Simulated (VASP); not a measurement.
Input of a VASP 6.6.1 run:

Contents of INCAR:

```
ALGO = Normal
EDIFF = 1E-6
ENCUT = 600
GGA = PE
GGA_COMPAT = F
ISIF = 2
ISMEAR = -1
LASPH = T
LCHARG = F
LREAL = F
LWAVE = F
NBANDS = 37
NELM = 120
PREC = Accurate
SIGMA = 0.02
```

KPOINTS

```
k-points
0
Gamma
  4 4 4
```

Contents of POSCAR:

```
Ag2O
1.0
    4.8597848603      0.0000000000      0.0000000000
    0.0000000000      4.8597848603      0.0000000000
    0.0000000000      0.0000000000      4.8597848603
Ag O
4 2
Direct
    0.2500000000      0.2500000000      0.2500000000
    0.2500000000      0.7500000000      0.7500000000
    0.7500000000      0.7500000000      0.2500000000
    0.7500000000      0.2500000000      0.7500000000
    0.0000000000      0.0000000000      0.0000000000
    0.5000000000      0.5000000000      0.5000000000
```

Potentials or basis: VASP PAW PBE potentials, release 64 (Ag, O).

Launch:

```bash
$ cat potpaw_PBE.64/Ag/POTCAR potpaw_PBE.64/O/POTCAR > POTCAR
$ mpirun -np 1 vasp_std > vasp.out
```

(1) What does it give for the pressure?

(2) Estimate the band gap on the k mesh.

Answers

(1) -2.0 GPa.

(2) zero (filled and empty bands touch).

Caveat: semilocal functionals underestimate gaps, and a narrow one can read as zero.

Cost: the PBE single point behind this (6 atoms in its input) took 46 s on one MPI rank of Intel Xeon 6975P-C (Granite Rapids). The host was shared, so the time is rough.
